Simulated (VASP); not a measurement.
# Cl (Pm-3m) in VASP: notebook, part 2 of 2

VASP 6.6.1. The steps go on from the part before.

**4. Electric field gradients, PBE (23.99 Å³/atom)**

This run uses another cell than the first one, of 23.99 Å³/atom.

Input file INCAR:

```
  ALGO = Normal
  EDIFF = 1E-8
  ENCUT = 520
  GGA = PE
  ISIF = 2
  ISMEAR = -1
  LASPH = T
  LCHARG = F
  LEFG = T
  LREAL = F
  LWAVE = F
  NBANDS = 10
  NELM = 80
  PREC = Accurate
  SIGMA = 0.05
```

Input file KPOINTS:

```
k-points
0
Gamma
  18 18 18
```

Input file POSCAR:

```
Cl
1.0
    2.8840990321      0.0000000000      0.0000000000
    0.0000000000      2.8840990321      0.0000000000
    0.0000000000      0.0000000000      2.8840990321
Cl
1
Direct
    0.0000000000      0.0000000000      0.0000000000
```

Potentials or basis: VASP PAW PBE potentials, release 64 (Cl).

Started as:

```sh
cat potpaw_PBE.64/Cl/POTCAR > POTCAR
mpirun -np 1 vasp_std > vasp.out
```

OUTCAR:

```text
EDIFF = 1E-8
   ENCUT = 520
   GGA = PE
   ISIF = 2
   ISMEAR = -1
   LASPH = T
   LREAL = F
   NELM = 80
   PREC = Accurate

 ion  position               nearest neighbor table
   1  0.000  0.000  0.000-

  LATTYP: Found a simple cubic cell.
 ALAT       =     2.8840990321

  Lattice vectors:

 A1 = (   2.8840990321,   0.0000000000,   0.0000000000)
 A2 = (   0.0000000000,   2.8840990321,   0.0000000000)
 A3 = (   0.0000000000,   0.0000000000,   2.8840990321)
[... 517 lines left out ...]
    total drift:                                0.000000     -0.000000     -0.000000

  FREE ENERGIE OF THE ION-ELECTRON SYSTEM (eV)
  ---------------------------------------------------
  free  energy   TOTEN  =        -1.1767051316 eV

  energy  without entropy=       -1.1653548632  energy(sigma->0) =       -1.17103000

 Electric field gradients (V/A^2)
---------------------------------------------------------------------
 ion       V_xx      V_yy      V_zz      V_xy      V_xz      V_yz
---------------------------------------------------------------------
   1       0.000     0.000     0.000    -0.000     0.000     0.000
---------------------------------------------------------------------

 Electric field gradients after diagonalization (V/A^2)
 (convention: |V_zz| > |V_xx| > |V_yy|)
----------------------------------------------------------------------
 ion       V_xx      V_yy      V_zz     asymmetry (V_yy - V_xx)/ V_zz
----------------------------------------------------------------------
   1       0.000     0.000     0.000      -0.206
----------------------------------------------------------------------

           NMR quadrupolar parameters

 Cq : quadrupolar parameter    Cq=e*Q*V_zz/h
 eta: asymmetry parameters     (V_yy - V_xx)/ V_zz
 Q  : nuclear electric quadrupole moment in mb (millibarn)
----------------------------------------------------------------------
 ion       Cq(MHz)       eta       Q (mb)
----------------------------------------------------------------------
   1       0.000      -0.206       1.000
----------------------------------------------------------------------
```

OSZICAR:

```text
N       E                     dE             d eps       ncg     rms          rms(c)
DAV:   1     0.201026383634E+02    0.20103E+02   -0.29148E+03  4440   0.525E+02
DAV:   2    -0.390145953293E+00   -0.20493E+02   -0.19961E+02  5708   0.995E+01
DAV:   3    -0.117153774823E+01   -0.78139E+00   -0.75651E+00  5340   0.178E+01
DAV:   4    -0.117464135474E+01   -0.31036E-02   -0.31028E-02  5392   0.136E+00
DAV:   5    -0.117465692636E+01   -0.15572E-04   -0.15571E-04  5518   0.923E-02    0.452E+00
DAV:   6    -0.117565800304E+01   -0.10011E-02   -0.92473E-04  5166   0.186E-01    0.275E+00
DAV:   7    -0.117669364993E+01   -0.10356E-02   -0.15165E-03  4772   0.253E-01    0.594E-02
DAV:   8    -0.117669736988E+01   -0.37200E-05   -0.98789E-05  4950   0.549E-02    0.104E-02
DAV:   9    -0.117670290913E+01   -0.55392E-05   -0.38895E-06  4906   0.131E-02    0.406E-03
DAV:  10    -0.117670492697E+01   -0.20178E-05   -0.25426E-06  4790   0.969E-03    0.153E-03
DAV:  11    -0.117670514017E+01   -0.21320E-06   -0.19399E-07  4968   0.273E-03    0.631E-04
DAV:  12    -0.117670513164E+01    0.85267E-08   -0.17723E-08  4776   0.871E-04
   1 F= -.11767051E+01 E0= -.11710300E+01  d E =-.113503E-01
```

stdout:

```text
POSCAR found type information on POSCAR Cl
 POSCAR found :  1 types and       1 ions
 scaLAPACK will be used
 LDA part: xc-table for (Slater+PW92), standard interpolation
 POSCAR, INCAR and KPOINTS ok, starting setup
 FFT: planning ... GRIDC
 FFT: planning ... GRID_SOFT
 FFT: planning ... GRID
 WAVECAR not read
 entering main loop
ion   1
```

Wall time 19 s (1 thread of Oxide Virtual Turin-like, shared host); peak memory 0.13 GiB.

What came out:

| Item | Value |
| --- | --- |
| Free energy | -1.1767 eV |
| Pressure | -0.9 GPa |
| Band gap on the k mesh | zero (an odd number of electrons rules out a gap without spin polarisation) |
| Largest electric field gradient by atom | under 0.05 V/Å² on every atom |

Caveat: an odd number of electrons without spin polarisation forces a metal; a magnetic or distorted state may lie lower.

**5. Electric field gradients, PBE (24.58 Å³/atom)**

This run uses another cell than the first one, of 24.58 Å³/atom.

Input file INCAR:

```
SYSTEM = Cl
PREC = Accurate
ENCUT = 520
EDIFF = 1E-8
ISMEAR = -1
SIGMA = 0.05
LREAL = .False.
LASPH = .True.
NELM = 100
ALGO = Normal
ISIF = 2
LWAVE = .False.
LCHARG = .False.
GGA = PE
LEFG = .True.
NBANDS = 10
```

Input file KPOINTS:

```
Automatic mesh
0
Gamma
  18 18 18
  0 0 0
```

Input file POSCAR:

```
Cl
1.0
    2.9073588998      0.0000000000      0.0000000000
    0.0000000000      2.9073588998      0.0000000000
    0.0000000000      0.0000000000      2.9073588998
Cl
1
Direct
    0.0000000000      0.0000000000      0.0000000000
```

Potentials or basis: VASP PAW PBE potentials, release 64 (Cl).

Started as:

```sh
cat potpaw_PBE.64/Cl/POTCAR > POTCAR
mpirun -np 1 vasp_std > vasp.out
```

OUTCAR:

```text
SYSTEM = Cl
   PREC = Accurate
   ENCUT = 520
   EDIFF = 1E-8
   ISMEAR = -1
   LREAL = .False.
   LASPH = .True.
   NELM = 100
   ISIF = 2
   GGA = PE

 ion  position               nearest neighbor table
   1  0.000  0.000  0.000-

  LATTYP: Found a simple cubic cell.
 ALAT       =     2.9073588998

  Lattice vectors:

 A1 = (   2.9073588998,   0.0000000000,   0.0000000000)
 A2 = (   0.0000000000,   2.9073588998,   0.0000000000)
 A3 = (   0.0000000000,   0.0000000000,   2.9073588998)

Analysis of symmetry for initial positions (statically):
=====================================================================
 Subroutine PRICEL returns:
 Original cell was already a primitive cell.

 Routine SETGRP: Setting up the symmetry group for a
 simple cubic supercell.

 Subroutine GETGRP returns: Found 48 space group operations
 (whereof 48 operations were pure point group operations)
 out of a pool of 48 trial point group operations.

The static configuration has the point symmetry O_h .

Analysis of symmetry for dynamics (positions and initial velocities):
=====================================================================
 Subroutine PRICEL returns:
 Original cell was already a primitive cell.

 Routine SETGRP: Setting up the symmetry group for a
 simple cubic supercell.

 Subroutine GETGRP returns: Found 48 space group operations
 (whereof 48 operations were pure point group operations)
 out of a pool of 48 trial point group operations.

The dynamic configuration has the point symmetry O_h .

 Subroutine INISYM returns: Found 48 space group operations
 (whereof 48 operations are pure point group operations),
[... 156 lines left out ...]
      6      11.2710      0.00000
      7      11.2710      0.00000
      8      21.2561      0.00000
      9      21.2561      0.00000
     10      21.2561      0.00000
[... 287 lines left out ...]
 k-point    24 :       0.3333    0.1111    0.0000
  band No.  band energies     occupation
      1     -13.7883      2.00000
      2      -2.7745      2.00000
      3       0.4771      1.99824
      4       1.1673      0.00230
      5      11.3309      0.00000
      6      12.7560      0.00000
      7      14.2168      0.00000
      8      16.9337      0.00000
      9      16.9707      0.00000
     10      20.8366      0.00000

 [... further k-points ...]

------------------------ aborting loop because EDIFF is reached ----------------------------------------

  FORCE on cell =-STRESS in cart. coord.  units (eV):
  Direction    XX          YY          ZZ          XY          YZ          ZX
  --------------------------------------------------------------------------------------
  -------------------------------------------------------------------------------------
  Total       -0.2339716     -0.2339716     -0.2339716      0.0000000      0.0000000     -0.0000000
  in kB      -15.2537886    -15.2537886    -15.2537886      0.0000000      0.0000000     -0.0000000
  external PRESSURE =     -15.2537886 kB  Pullay stress =       0.0000000 kB

 VOLUME and BASIS-vectors are now :
 -----------------------------------------------------------------------------
  energy-cutoff  :      520.00
  volume of cell :       24.58
      direct lattice vectors                 reciprocal lattice vectors
     2.907358900  0.000000000  0.000000000     0.343954783  0.000000000  0.000000000
     0.000000000  2.907358900  0.000000000     0.000000000  0.343954783  0.000000000
     0.000000000  0.000000000  2.907358900     0.000000000  0.000000000  0.343954783

 POSITION                                       TOTAL-FORCE (eV/Angst)
 -----------------------------------------------------------------------------------
      0.00000      0.00000      0.00000         0.000000      0.000000      0.000000
 -----------------------------------------------------------------------------------
    total drift:                                0.000000      0.000000     -0.000000

  FREE ENERGIE OF THE ION-ELECTRON SYSTEM (eV)
  ---------------------------------------------------
  free  energy   TOTEN  =        -1.1725490818 eV

  energy  without entropy=       -1.1606619411  energy(sigma->0) =       -1.16660551

 Electric field gradients (V/A^2)
---------------------------------------------------------------------
 ion       V_xx      V_yy      V_zz      V_xy      V_xz      V_yz
---------------------------------------------------------------------
   1       0.000     0.000     0.000    -0.000     0.000     0.000
---------------------------------------------------------------------

 Electric field gradients after diagonalization (V/A^2)
 (convention: |V_zz| > |V_xx| > |V_yy|)
----------------------------------------------------------------------
 ion       V_xx      V_yy      V_zz     asymmetry (V_yy - V_xx)/ V_zz
----------------------------------------------------------------------
   1       0.000     0.000     0.000      -0.092
----------------------------------------------------------------------

           NMR quadrupolar parameters

 Cq : quadrupolar parameter    Cq=e*Q*V_zz/h
 eta: asymmetry parameters     (V_yy - V_xx)/ V_zz
 Q  : nuclear electric quadrupole moment in mb (millibarn)
----------------------------------------------------------------------
 ion       Cq(MHz)       eta       Q (mb)
----------------------------------------------------------------------
   1       0.000      -0.092       1.000
----------------------------------------------------------------------
```

OSZICAR:

```text
N       E                     dE             d eps       ncg     rms          rms(c)
DAV:   1     0.199038887037E+02    0.19904E+02   -0.28796E+03  4416   0.522E+02
DAV:   2    -0.418806734012E+00   -0.20323E+02   -0.19803E+02  5802   0.991E+01
DAV:   3    -0.116762833282E+01   -0.74882E+00   -0.72685E+00  5354   0.172E+01
DAV:   4    -0.117073279317E+01   -0.31045E-02   -0.31036E-02  5474   0.136E+00
DAV:   5    -0.117074752706E+01   -0.14734E-04   -0.14734E-04  5366   0.874E-02    0.422E+00
DAV:   6    -0.117156139045E+01   -0.81386E-03   -0.11783E-03  5120   0.202E-01    0.257E+00
DAV:   7    -0.117254830551E+01   -0.98692E-03   -0.17887E-03  4768   0.267E-01    0.681E-02
DAV:   8    -0.117254199588E+01    0.63096E-05   -0.13127E-04  4954   0.619E-02    0.106E-02
DAV:   9    -0.117254690911E+01   -0.49132E-05   -0.39205E-06  4916   0.133E-02    0.401E-03
DAV:  10    -0.117254884629E+01   -0.19372E-05   -0.22794E-06  4774   0.922E-03    0.158E-03
DAV:  11    -0.117254909126E+01   -0.24497E-06   -0.23317E-07  4926   0.298E-03    0.657E-04
DAV:  12    -0.117254908184E+01    0.94222E-08   -0.16856E-08  4810   0.860E-04
   1 F= -.11725491E+01 E0= -.11666055E+01  d E =-.118871E-01
```

stdout:

```text
POSCAR found type information on POSCAR Cl
 POSCAR found :  1 types and       1 ions
 scaLAPACK will be used
 LDA part: xc-table for (Slater+PW92), standard interpolation
 POSCAR, INCAR and KPOINTS ok, starting setup
 FFT: planning ... GRIDC
 FFT: planning ... GRID_SOFT
 FFT: planning ... GRID
 WAVECAR not read
 entering main loop
ion   1
```

Wall time 20 s (1 thread of Oxide Virtual Turin-like, shared host); peak memory 0.13 GiB.

Results:

* Free energy: -1.1725 eV
* Pressure: -1.5 GPa
* Band gap on the k mesh: zero (an odd number of electrons rules out a gap without spin polarisation)
* Largest electric field gradient by atom: under 0.05 V/Å² on every atom

Caveat: an odd number of electrons without spin polarisation forces a metal; a magnetic or distorted state may lie lower.

**6. Electric field gradients, PBE (24.58 Å³/atom)**

This run uses another cell than the first one, of 24.58 Å³/atom.

Input file INCAR:

```
ALGO     = Normal         # electronic algorithm
EDIFF    = 1E-8           # SCF threshold, eV
ENCUT    = 520            # plane-wave cutoff, eV
GGA      = PE             # functional
ISIF     = 2              # what is computed and relaxed
ISMEAR   = -1             # smearing method
LASPH    = T              # aspherical terms in the spheres
LCHARG   = F              # write CHGCAR
LEFG     = T            
LREAL    = F              # projectors in reciprocal space
LWAVE    = F              # write WAVECAR
NBANDS   = 10             # bands
NELM     = 100            # most SCF steps
PREC     = Accurate       # precision mode
SIGMA    = 0.05           # smearing width, eV
```

Input file KPOINTS:

```
k-points
0
Gamma
  18 18 18
```

POSCAR is that of step 5.

Potentials or basis: VASP PAW PBE potentials, release 64 (Cl).

Started as:

```sh
cat potpaw_PBE.64/Cl/POTCAR > POTCAR
mpirun -np 1 vasp_std > vasp.out
```

OUTCAR:

```text
EDIFF = 1E-8
   ENCUT = 520
   GGA = PE
   ISIF = 2
   ISMEAR = -1
   LASPH = T
   LREAL = F
   NELM = 100
   PREC = Accurate

 ion  position               nearest neighbor table
   1  0.000  0.000  0.000-

  LATTYP: Found a simple cubic cell.
 ALAT       =     2.9073588998

  Lattice vectors:

 A1 = (   2.9073588998,   0.0000000000,   0.0000000000)
 A2 = (   0.0000000000,   2.9073588998,   0.0000000000)
 A3 = (   0.0000000000,   0.0000000000,   2.9073588998)
[... 517 lines left out ...]
    total drift:                                0.000000      0.000000     -0.000000

  FREE ENERGIE OF THE ION-ELECTRON SYSTEM (eV)
  ---------------------------------------------------
  free  energy   TOTEN  =        -1.1725490818 eV

  energy  without entropy=       -1.1606619411  energy(sigma->0) =       -1.16660551

 Electric field gradients (V/A^2)
---------------------------------------------------------------------
 ion       V_xx      V_yy      V_zz      V_xy      V_xz      V_yz
---------------------------------------------------------------------
   1       0.000     0.000     0.000    -0.000     0.000     0.000
---------------------------------------------------------------------

 Electric field gradients after diagonalization (V/A^2)
 (convention: |V_zz| > |V_xx| > |V_yy|)
----------------------------------------------------------------------
 ion       V_xx      V_yy      V_zz     asymmetry (V_yy - V_xx)/ V_zz
----------------------------------------------------------------------
   1       0.000     0.000     0.000      -0.092
----------------------------------------------------------------------

           NMR quadrupolar parameters

 Cq : quadrupolar parameter    Cq=e*Q*V_zz/h
 eta: asymmetry parameters     (V_yy - V_xx)/ V_zz
 Q  : nuclear electric quadrupole moment in mb (millibarn)
----------------------------------------------------------------------
 ion       Cq(MHz)       eta       Q (mb)
----------------------------------------------------------------------
   1       0.000      -0.092       1.000
----------------------------------------------------------------------
```

stdout:

```text
POSCAR found type information on POSCAR Cl
 POSCAR found :  1 types and       1 ions
 scaLAPACK will be used
 LDA part: xc-table for (Slater+PW92), standard interpolation
 POSCAR, INCAR and KPOINTS ok, starting setup
 FFT: planning ... GRIDC
 FFT: planning ... GRID_SOFT
 FFT: planning ... GRID
 WAVECAR not read
 entering main loop
ion   1
```

It took 19 s on 1 thread of Oxide Virtual Turin-like, shared host; peak memory 0.13 GiB.

Results:

```
Free energy                             : -1.1725 eV
Pressure                                : -1.5 GPa
Band gap on the k mesh                  : zero (an odd number of electrons rules out a gap without spin polarisation)
Largest electric field gradient by atom : under 0.05 V/Å² on every atom
```

Caveat: an odd number of electrons without spin polarisation forces a metal; a magnetic or distorted state may lie lower.

**7. The runs side by side**

| cell | gap on the mesh (eV) | pressure (GPa) |
| --- | --- | --- |
| a = 2.860 Å, 1 atom | none | -0.1 |
| a = 2.884 Å, 1 atom | none | -0.9 |
| a = 2.907 Å, 1 atom | none | -1.5 |

Alike in all rows: task electric field gradients; level PBE; potentials or basis VASP PAW PBE potentials, release 64 (Cl); no spin polarisation; k mesh 18 × 18 × 18; cutoff (eV) 520; smearing fermi-dirac 0.05 eV.

Caveats: an odd number of electrons without spin polarisation forces a metal; a magnetic or distorted state may lie lower.

Absolute energies hang on the potentials; compare differences alone.
